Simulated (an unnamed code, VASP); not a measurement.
# PtSe2: VASP beside the unnamed code

Contents of INCAR:

```
SYSTEM = PtSe2
ALGO = Normal
DIPOL = 0.5 0.5 0.402
EDIFF = 1E-6
ENCUT = 400
GGA = PE
GGA_COMPAT = .FALSE.
IDIPOL = 3
ISIF = 2
ISMEAR = 0
IVDW = 12
LASPH = .TRUE.
LCHARG = .FALSE.
LDIPOL = .TRUE.
LREAL = .FALSE.
LWAVE = .FALSE.
NBANDS = 18
NELM = 120
NELMDL = -8
PREC = Accurate
SIGMA = 0.04
```

Contents of KPOINTS:

```
k-points
0
G
  12 12 1
  0 0 0
```

POSCAR

```
PtSe2
1.0
    3.7069206755      0.0000000000      0.0000000000
   -1.8534603378      3.2102874748      0.0000000000
    0.0000000000      0.0000000000     22.2200000000
Se Pt
2 1
Direct
    0.3333333333      0.6666666667      0.3419301784
    0.6666666667      0.3333333333      0.4612171127
    0.0000000000      0.0000000000      0.4017408522
```

Input for the unnamed code:

```yaml
crystal:
  lattice:
    - [3.7069206755, 0.0, 0.0]
    - [-1.8534603378, 3.2102874748, 0.0]
    - [0.0, 0.0, 22.22]
  atoms:
    - { symbol: Se, position: [0.3333333333, 0.6666666667, 0.3419301784] }
    - { symbol: Pt, position: [0.0, 0.0, 0.4017408522] }
    - { symbol: Se, position: [0.6666666667, 0.3333333333, 0.4612171127] }
basis:
  ecutwfc: 420
kpoints:
  mp_grid: { grid: [12, 12, 1] }
hamiltonian:
  xc: pbe
  dispersion: d3bj
  pseudopotentials: { kind: paw, paw: { folder: soft_1 } }
scf:
  occupations: { method: gaussian, width: 0.04 }
  n_extra_bands: 7
  max_iter: 160
output:
  forces: true
  eigenvalues: true
  write_density: true
  write_potential: true
  elf: true
  volumetric_format: npy
efield:
  axis: 3
  dipole_correction: true
```

Alike in both runs: task single point; functional PBE; dispersion D3(BJ); k mesh 12 × 12 × 1; occupations gaussian, width 0.04 eV; no spin polarisation.

|  | VASP | unnamed code |
| --- | --- | --- |
| version | VASP 6.6.1 | unnamed code |
| potentials or method | VASP PAW PBE potentials, release 64 (Se, Pt) | scalar-relativistic, plane waves, PAW |
| plane-wave cutoff (eV) | 400 | 420 |
| valence electrons in the cell | 22 | 50 |

VASP gave:

- gap on the k mesh at the Fermi level (eV): 1.37
- least direct gap on the mesh (eV): 1.66
- rms of the force components (eV/Å): 0.025

Task: What did the unnamed code give for the same quantities?

Result: gap on the k mesh at the Fermi level (eV): 1.38; least direct gap on the mesh (eV): 1.67; rms of the force components (eV/Å): 0.025.

VASP's potentials hold 22 valence electrons a cell and the unnamed code's 50, so a difference there can come from the potentials and not from the codes.

Neither program's run includes spin-orbit coupling.

Run times:

- unnamed code: 13 s of wall time on 2 threads of an Intel Xeon Platinum 8259CL (Skylake/Cascade Lake), started by `dft run input.yaml --threads 2 --pin off --max-ram 5120MiB --backend cpu --events-out ev --progress --plain --runs-dir out`.

Each time is that of a single run on a host shared with other jobs, which can slow it. A run may also have computed things that aren't shown. The unnamed code was a development build.
